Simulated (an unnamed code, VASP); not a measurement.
## Two plane-wave programs on WSO

Contents of INCAR:

```
  PREC = Accurate
  ENCUT = 1000
  EDIFF = 1E-6
  ISMEAR = -1
  SIGMA = 0.02
  LREAL = False
  LASPH = True
  NELM = 120
  ALGO = Normal
  ISIF = 2
  LWAVE = False
  LCHARG = False
  LDIPOL = True
  IDIPOL = 3
  DIPOL = 0.5 0.5 0.298
  GGA = PE
  NBANDS = 20
  GGA_COMPAT = False
  NELMDL = -8
```

KPOINTS

```
Automatic mesh
0
Gamma
  12 12 1
```

POSCAR

```
WSO
1.0
    3.0369495472      0.0000000000      0.0000000000
   -1.5184747736      2.6300754579      0.0000000000
    0.0000000000      0.0000000000     30.2124244000
W O S
1 1 1
Direct
    0.3333333333      0.6666666667      0.3030663944
    0.6666666667      0.3333333333      0.3408083913
    0.6666666667      0.3333333333      0.2497972892
```

Input for the unnamed code:

```yaml
crystal:
  lattice:
    - [3.0369495472, 0.0, 0.0]
    - [-1.5184747736, 2.6300754579, 0.0]
    - [0.0, 0.0, 30.2124244]
  atoms:
    - { symbol: W, position: [0.3333333333, 0.6666666667, 0.3030663944] }
    - { symbol: O, position: [0.6666666667, 0.3333333333, 0.3408083913] }
    - { symbol: S, position: [0.6666666667, 0.3333333333, 0.2497972892] }
  periodic: [true, true, false]
kpoints:
  mp_grid: { grid: [12, 12, 1] }
  band_path:
    path:
      - [0.0, 0.0, 0.0]
      - [0.5, 0.0, 0.0]
      - [0.3333333333, 0.3333333333, 0.0]
      - [0.05, 0.0, 0.0]
    npoints: 1
hamiltonian:
  xc: pbe
scf:
  occupations: { method: fermi_dirac, width: 0.02 }
  n_extra_bands: 4
output:
  forces: true
  stress: true
  eigenvalues: true
  write_density: true
  write_potential: true
  elf: true
  volumetric_format: npy
```

Change from the starting cell: strain +1.5%.

Alike in both runs: task single point; functional PBE; k mesh 12 × 12 × 1; occupations fermi-dirac, width 0.02 eV; no spin polarisation.

|  | VASP | unnamed code |
| --- | --- | --- |
| version | VASP 6.6.1 | unnamed code |
| potentials or method | VASP PAW PBE potentials, release 64 (W_sv, O_h, S) | plane waves, PAW |
| plane-wave cutoff (eV) | 1000 | 420 |
| valence electrons in the cell | 26 | 26 |

```tsv
	VASP	unnamed code	unnamed code less VASP
gap on the k mesh at the Fermi level (eV)	1.22	1.22	-0.001
rms of the force components (eV/Å)	0.204	0.165	-0.0386
```

Atom by atom the forces differ by 0.063 eV/Å (rms over components). The unnamed code's warnings: xc potential rough in thin density.

Spin-orbit coupling is off throughout.

Run times:

|  | unnamed code | VASP |
| --- | --- | --- |
| wall time | 4 s | not given |
| run on | 4 threads | 1 core |
| processor | Arm Neoverse V1 | AMD EPYC 9R45 (Zen 5) |
| launch command | `dft run input.yaml --threads 4 --pin off --max-ram 5529MiB --backend cpu --events-out ev --progress --plain --runs-dir out` | `mpirun -np 1 vasp_std > vasp.out` |

Each run was timed once on a host shared with other jobs, which can slow it. A time includes anything else that the run computed. The unnamed code was a development build.
